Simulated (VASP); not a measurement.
The system is ZnSe.

```
Zn Se
1.0
     0.00000    2.83244    2.83244
     2.83244    0.00000    2.83244
     2.83244    2.83244    0.00000
Zn Se
1 1
Direct
  0.00000 0.00000 0.00000
  0.25000 0.25000 0.25000
```

* Program: VASP 6.6.1
* Task: relaxation of cell and atoms
* Functional: LDA
* Potentials or basis: VASP PAW LDA potentials, release 64 (Zn, Se)
* Cutoff: 500 eV
* k mesh: 8 × 8 × 8
* Occupations: gaussian, width 0.02 eV
* Spin: no spin polarisation

At the start: pressure -3.0 GPa; volume 22.72 Å³/atom.

Problem. Where does the relaxation end?

Solution. Over 3 steps the energy falls by 10.2 meV/atom and the volume is 21.68 Å³/atom (-4.6 %); space group F-43m (No. 216, to 0.1 Å) before and after.

Step by step:
```csv
step,energy change (eV),largest force (eV/Å),pressure (GPa),volume (Å³)
1,0.0000,0.0000,-3.01,45.45
2,-0.0180,0.0000,1.14,42.69
3,-0.0204,0.0000,0.00,43.36
```

Final structure:
```
CELL_PARAMETERS angstrom
0.00000 2.78849 2.78849
2.78849 0.00000 2.78849
2.78849 2.78849 0.00000
ATOMIC_POSITIONS crystal
Zn 0.00000 0.00000 0.00000
Se 0.25000 0.25000 0.25000
```

Time and hardware: the LDA cell relaxation behind this (2 atoms in its input) needed 23 s (wall time) on one MPI rank of Intel Xeon 8481C. Launch command: `mpirun -np 1 vasp_std > vasp.out`. The host was shared with other jobs, which can slow a run.
